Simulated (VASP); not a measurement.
# Ga (Cmcm) in VASP: further runs

The runs below take Ga through electric field gradients, with PBE.

All numbers are computed with VASP 6.6.1; they aren't measurements. Logs are shortened: lines on timing, memory, paths and dates and some standing lists are left out, and cuts for length are marked.

## Step 1: The cell of the first run

It takes space group Cmcm (No. 63, orthorhombic). The conventional cell has a = 2.919 Å, b = 8.184 Å, c = 3.191 Å, α = 90.00°, β = 90.00°, γ = 90.00°. Ga (site symmetry m2m) has 10 Ga at 2.70 to 3.19 Å within 3.6 Å.

## Step 2: Electric field gradients, PBE (19.06 Å³/atom)

Input file INCAR:

```
SYSTEM = Ga
ALGO = Normal
EDIFF = 1E-8
ENCUT = 520
GGA = PE
ISIF = 2
ISMEAR = -1
LASPH = .TRUE.
LCHARG = .FALSE.
LEFG = .TRUE.
LREAL = .FALSE.
LWAVE = .FALSE.
NBANDS = 20
NELM = 80
PREC = Accurate
SIGMA = 0.05
```

Input file KPOINTS:

```
k-points
0
G
  15 15 13
  0 0 0
```

Input file POSCAR:

```
Ga
1.0
    1.4596029289     -4.0919213144      0.0000000000
    1.4596029289      4.0919213144      0.0000000000
    0.0000000000      0.0000000000      3.1909939893
Ga
2
Direct
    0.8670000000      0.1330000000      0.2500000000
    0.1330000000      0.8670000000      0.7500000000
```

Potentials or basis: VASP PAW PBE potentials, release 64 (Ga_d).

Command:

```
$ cat potpaw_PBE.64/Ga_d/POTCAR > POTCAR
$ mpirun -np 1 vasp_std > vasp.out
```

OUTCAR:

```text
SYSTEM = Ga
   EDIFF = 1E-8
   ENCUT = 520
   GGA = PE
   ISIF = 2
   ISMEAR = -1
   LASPH = .TRUE.
   LREAL = .FALSE.
   NELM = 80
   PREC = Accurate

 ion  position               nearest neighbor table
   1  0.867  0.133  0.250-   2 2.70   2 2.70   2 2.89   2 2.89   2 2.89   2 2.89
   2  0.133  0.867  0.750-   1 2.70   1 2.70   1 2.89   1 2.89   1 2.89   1 2.89

  LATTYP: Found a base centered orthorhombic cell.
 ALAT       =     2.9192058578
 B/A-ratio  =     2.8034482758
 C/A-ratio  =     1.0931034482

  Lattice vectors:

 A1 = (   1.4596029289,  -4.0919213144,   0.0000000000)
 A2 = (   1.4596029289,   4.0919213144,   0.0000000000)
 A3 = (   0.0000000000,   0.0000000000,   3.1909939893)

Analysis of symmetry for initial positions (statically):
=====================================================================
 Subroutine PRICEL returns:
 Original cell was already a primitive cell.

 Routine SETGRP: Setting up the symmetry group for a
 base centered orthorhombic supercell.

 Subroutine GETGRP returns: Found  8 space group operations
 (whereof  4 operations were pure point group operations)
 out of a pool of  8 trial point group operations.

The static configuration has the point symmetry C_2h.
 The point group associated with its full space group is D_2h.

Analysis of symmetry for dynamics (positions and initial velocities):
=====================================================================
 Subroutine PRICEL returns:
 Original cell was already a primitive cell.

 Routine SETGRP: Setting up the symmetry group for a
 base centered orthorhombic supercell.

 Subroutine GETGRP returns: Found  8 space group operations
 (whereof  4 operations were pure point group operations)
 out of a pool of  8 trial point group operations.

The dynamic configuration has the point symmetry C_2h.
 The point group associated with its full space group is D_2h.

 Subroutine INISYM returns: Found  8 space group operations
 (whereof  4 operations are pure point group operations),
 and found     1 'primitive' translations

----------------------------------------------------------------------------------------

                                     Primitive cell

  volume of cell :      38.1169

  direct lattice vectors                    reciprocal lattice vectors
     1.459602929 -4.091921314  0.000000000     0.342558918 -0.122191988  0.000000000
     1.459602929  4.091921314  0.000000000     0.342558918  0.122191988  0.000000000
     0.000000000  0.000000000  3.190993989     0.000000000  0.000000000  0.313381975

  length of vectors
     4.344451721  4.344451721  3.190993989     0.363699731  0.363699731  0.313381975

  position of ions in fractional coordinates (direct lattice)
     0.867000000  0.133000000  0.250000000
     0.133000000  0.867000000  0.750000000

  ion indices of the primitive-cell ions
   primitive index   ion index
                 1           1
                 2           2

----------------------------------------------------------------------------------------

 KPOINTS: k-points

Automatic generation of k-mesh.
 Grid dimensions read from file:
 generate k-points for:   15   15   13

 Generating k-lattice:

  Cartesian coordinates                     Fractional coordinates (reciprocal lattice)
     0.022837261 -0.008146133  0.000000000     0.066666667  0.000000000  0.000000000
     0.022837261  0.008146133  0.000000000     0.000000000  0.066666667  0.000000000
     0.000000000  0.000000000  0.024106306     0.000000000  0.000000000  0.076923077

  Length of vectors
     0.024246649  0.024246649  0.024106306

  Shift w.r.t. Gamma in fractional coordinates (k-lattice)
     0.000000000  0.000000000  0.000000000

 Subroutine IBZKPT returns following result:
 ===========================================

 Found    448 irreducible k-points:

 Following reciprocal coordinates:
            Coordinates               Weight
  0.000000  0.000000  0.000000      1.000000
  0.066667  0.000000  0.000000      4.000000
  0.133333 -0.000000  0.000000      4.000000
  0.200000  0.000000  0.000000      4.000000
  0.266667 -0.000000  0.000000      4.000000
  0.333333  0.000000  0.000000      4.000000
[... 16 lines left out ...]
  0.133333  0.133333  0.000000      2.000000
  0.200000  0.133333  0.000000      4.000000
 [... further k-points ...]
   k-points           NKPTS =    448   k-points in BZ     NKDIM =    448   number of bands    NBANDS=     20
   number of dos      NEDOS =    301   number of ions     NIONS =      2
   total plane-waves  NPLWV =  24576
   dimension x,y,z NGX =    32 NGY =   32 NGZ =   24
   dimension x,y,z NGXF=    64 NGYF=   64 NGZF=   48
   ions per type =               2
   NGX,Y,Z   is equivalent  to a cutoff of  12.25, 12.25, 12.50 a.u.
   NGXF,Y,Z  is equivalent  to a cutoff of  24.49, 24.49, 25.01 a.u.
 SYSTEM =  Ga
   PREC   = accura    normal or accurate (medium, high low for compatibility)
   ISTART =      0    job   : 0-new  1-cont  2-samecut
   ICHARG =      2    charge: 1-file 2-atom 10-const
   ISPIN  =      1    spin polarized calculation?
   LNONCOLLINEAR =      F non collinear calculations
   LSORBIT =      F    spin-orbit coupling
   LASPH  =      T    aspherical Exc in radial PAW
   ENCUT  =  520.0 eV  38.22 Ry    6.18 a.u.   8.08  8.08  5.93*2*pi/ulx,y,z
   NELM   =     80;   NELMIN=  2; NELMDL= -5     # of ELM steps
   EDIFF  = 0.1E-07   stopping-criterion for ELM
   LREAL  =      F    real-space projection
   EDIFFG = 0.1E-06   stopping-criterion for IOM
   NSW    =      0    number of steps for IOM
   IBRION =     -1    ionic relax: 0-MD 1-quasi-New 2-CG
   NFREE  =      0    steps in history (QN), initial steepest desc. (CG)
   ISIF   =      2    stress and relaxation
   ISYM   =      2    0-nonsym 1-usesym 2-fastsym
   POTIM  = 0.5000    time-step for ionic-motion
   TEBEG  =    0.0;   TEEND  =   0.0 temperature during run
   PSTRESS=    0.0 pullay stress
   NELECT =      26.0000    total number of electrons
   NUPDOWN=      -1.0000    fix difference up-down
   EMIN   =  10.00;   EMAX   =-10.00  energy-range for DOS
   EFERMI =   0.00;   METHOD = LEGACY
   ISMEAR =    -1;   SIGMA  =   0.05  broadening in eV -4-tet -1-fermi 0-gaus
   EFERMI_NEDOS =   21; number of points for ismear=-14 and -15
   IALGO  =     38    algorithm
   IMIX   =      4    mixing-type and parameters
     AMIX     =   0.40;   BMIX     =  1.00
     AMIX_MAG =   1.60;   BMIX_MAG =  1.00
  volume/ion in A,a.u.               =      19.06       128.61
  Fermi-wavevector in a.u.,A,eV,Ry     =   1.441097  2.723279 28.256052  2.076761
  Thomas-Fermi vector in A             =   2.559768
   LORBIT       =      0    0 simple, 1 ext, 2 COOP (PROOUT), +10 PAW based schemes
   GGA     = PE    functional components
   LHFCALC =     F    Hartree Fock is set to
   AEXX    =    0.0000 exact exchange contribution
   IVDW    =     0    specifies the selected vdW correction
   LEPSILON=     F    determine dielectric tensor
   LRPA    =     F    only Hartree local field effects (RPA)
 non-spin polarized calculation
  energy-cutoff  :      520.00
  volume of cell :       38.12
 maximum number of plane-waves:      1045
   NGX = 17   NGY = 17   NGZ = 11

 number of electron      26.0000012 magnetization

 Free energy of the ion-electron system (eV)
  ---------------------------------------------------
  ext. energy  EPLUGINS =         0.00000000
  ---------------------------------------------------
  free energy    TOTEN  =        -5.76708965 eV

  energy without entropy =       -5.75972535  energy(sigma->0) =       -5.76340750

 E-fermi :   5.4553     XC(G=0): -10.9205

 val. band max:        5.4448223122   @ k =  -0.4667   0.2000   0.2308
 cond. band min:       5.4575730968   @ k =  -0.4667   0.0667   0.3846
 fundamental gap:      0.0127507847
 Fermi energy:         5.4553160429

 k-point     1 :       0.0000    0.0000    0.0000
  band No.  band energies     occupation
      1      -9.7001      2.00000
      2      -9.6788      2.00000
      3      -9.6117      2.00000
      4      -9.5958      2.00000
      5      -9.4167      2.00000
      6      -9.4029      2.00000
[... 12 lines left out ...]
     19      16.5452      0.00000
     20      17.0932      0.00000

 k-point     2 :       0.0667    0.0000    0.0000
  band No.  band energies     occupation
      1      -9.6958      2.00000
      2      -9.6761      2.00000
      3      -9.6100      2.00000
      4      -9.5791      2.00000
      5      -9.4216      2.00000
      6      -9.4082      2.00000
[... 12 lines left out ...]
     19      16.7874      0.00000
     20      18.1503      0.00000

 k-point     3 :       0.1333   -0.0000    0.0000
  band No.  band energies     occupation
      1      -9.6836      2.00000
      2      -9.6684      2.00000
      3      -9.5975      2.00000
      4      -9.5421      2.00000
      5      -9.4350      2.00000
      6      -9.4232      2.00000
[... 12 lines left out ...]
     19      17.4519      0.00000
     20      19.7234      0.00000

 k-point     4 :       0.2000    0.0000    0.0000
  band No.  band energies     occupation
      1      -9.6660      2.00000
      2      -9.6573      2.00000
      3      -9.5768      2.00000
      4      -9.5079      2.00000
      5      -9.4461      2.00000
      6      -9.4411      2.00000
[... 12 lines left out ...]
     19      17.6068      0.00000
     20      21.3111      0.00000

 k-point     5 :       0.2667   -0.0000    0.0000
  band No.  band energies     occupation
      1      -9.6464      2.00000
      2      -9.6450      2.00000
      3      -9.5570      2.00000
      4      -9.5166      2.00000
      5      -9.4735      2.00000
      6      -9.4054      2.00000
[... 12 lines left out ...]
     19      17.6666      0.00000
     20      20.1306      0.00000
[... 353 lines left out ...]
      6      -9.4145      2.00000
[... 12 lines left out ...]
     19      16.5878      0.00000
     20      17.5626      0.00000

 k-point    22 :      -0.0667    0.0667    0.0000
  band No.  band energies     occupation
      1      -9.6974      2.00000
      2      -9.6744      2.00000
      3      -9.6284      2.00000
      4      -9.5777      2.00000
      5      -9.4271      2.00000
      6      -9.4063      2.00000
[... 12 lines left out ...]
     19      16.1859      0.00000
     20      16.9844      0.00000

 k-point    23 :       0.1333    0.1333    0.0000
  band No.  band energies     occupation
      1      -9.6584      2.00000
      2      -9.6555      2.00000
      3      -9.5506      2.00000
      4      -9.4898      2.00000
      5      -9.4543      2.00000
      6      -9.4417      2.00000
[... 12 lines left out ...]
     19      18.3272      0.00000
     20      20.8660      0.00000

 k-point    24 :       0.2000    0.1333    0.0000
  band No.  band energies     occupation
      1      -9.6505      2.00000
      2      -9.6371      2.00000
      3      -9.5648      2.00000
      4      -9.4861      2.00000
      5      -9.4736      2.00000
      6      -9.4321      2.00000
[... 12 lines left out ...]
     19      18.2899      0.00000
     20      19.9252      0.00000

 [... further k-points ...]
[... 5 lines left out ...]
  --------------------------------------------------------------------------------------
  -------------------------------------------------------------------------------------
  Total       -0.2115958      0.2861323      0.3709651      0.0000000      0.0000000      0.0000000
  in kB       -8.8940537     12.0270616     15.5928575      0.0000000      0.0000000      0.0000000
  external PRESSURE =       6.2419552 kB  Pullay stress =       0.0000000 kB

 VOLUME and BASIS-vectors are now :
 -----------------------------------------------------------------------------
  energy-cutoff  :      520.00
  volume of cell :       38.12
      direct lattice vectors                 reciprocal lattice vectors
     1.459602929 -4.091921314  0.000000000     0.342558918 -0.122191988  0.000000000
     1.459602929  4.091921314  0.000000000     0.342558918  0.122191988  0.000000000
     0.000000000  0.000000000  3.190993989     0.000000000  0.000000000  0.313381975

 POSITION                                       TOTAL-FORCE (eV/Angst)
 -----------------------------------------------------------------------------------
      1.45960     -3.00347      0.79775         0.000000      0.188789      0.000000
      1.45960      3.00347      2.39325         0.000000     -0.188789     -0.000000
 -----------------------------------------------------------------------------------
    total drift:                                0.000000      0.000000     -0.000000

  FREE ENERGIE OF THE ION-ELECTRON SYSTEM (eV)
  ---------------------------------------------------
  free  energy   TOTEN  =        -5.7670896486 eV

  energy  without entropy=       -5.7597253472  energy(sigma->0) =       -5.76340750

 Electric field gradients (V/A^2)
---------------------------------------------------------------------
 ion       V_xx      V_yy      V_zz      V_xy      V_xz      V_yz
---------------------------------------------------------------------
   1       7.315   -23.626    16.311    -0.000     0.000    -0.000
   2       7.315   -23.626    16.311    -0.000     0.000     0.000
---------------------------------------------------------------------

 Electric field gradients after diagonalization (V/A^2)
 (convention: |V_zz| > |V_xx| > |V_yy|)
----------------------------------------------------------------------
 ion       V_xx      V_yy      V_zz     asymmetry (V_yy - V_xx)/ V_zz
----------------------------------------------------------------------
   1      16.311     7.315   -23.626       0.381
   2      16.311     7.315   -23.626       0.381
----------------------------------------------------------------------

           NMR quadrupolar parameters

 Cq : quadrupolar parameter    Cq=e*Q*V_zz/h
 eta: asymmetry parameters     (V_yy - V_xx)/ V_zz
 Q  : nuclear electric quadrupole moment in mb (millibarn)
----------------------------------------------------------------------
 ion       Cq(MHz)       eta       Q (mb)
----------------------------------------------------------------------
   1      -0.057       0.381       1.000
   2      -0.057       0.381       1.000
----------------------------------------------------------------------
```

Wall time 6.1 min (1 thread of Oxide Virtual Turin-like, shared host); peak memory 0.35 GiB.

Results:

| Quantity | Value |
| --- | --- |
| Free energy | -5.7671 eV |
| Pressure | 0.6 GPa |
| Largest force | 0.189 eV/Å |
| Band gap on the k mesh | zero (bands 13 and 14 overlap by 8.59 eV) |
| Largest electric field gradient by atom | Ga -23.6 V/Å² |

Forces in eV/Å, atoms in the order of the input:
```
Ga   0.000  0.189  0.000
Ga   0.000 -0.189  0.000
```

Electric field gradients, principal values (V/Å²):
```csv
atom,least,middle,greatest (by size)
1 Ga,7.315,16.311,-23.626
2 Ga,7.315,16.311,-23.626
```

Caveat: without QUAD_EFG the Cq values of the log hold for a quadrupole moment of 1 mb, not for the nuclei.

(Part 1 of 2 ends here.)
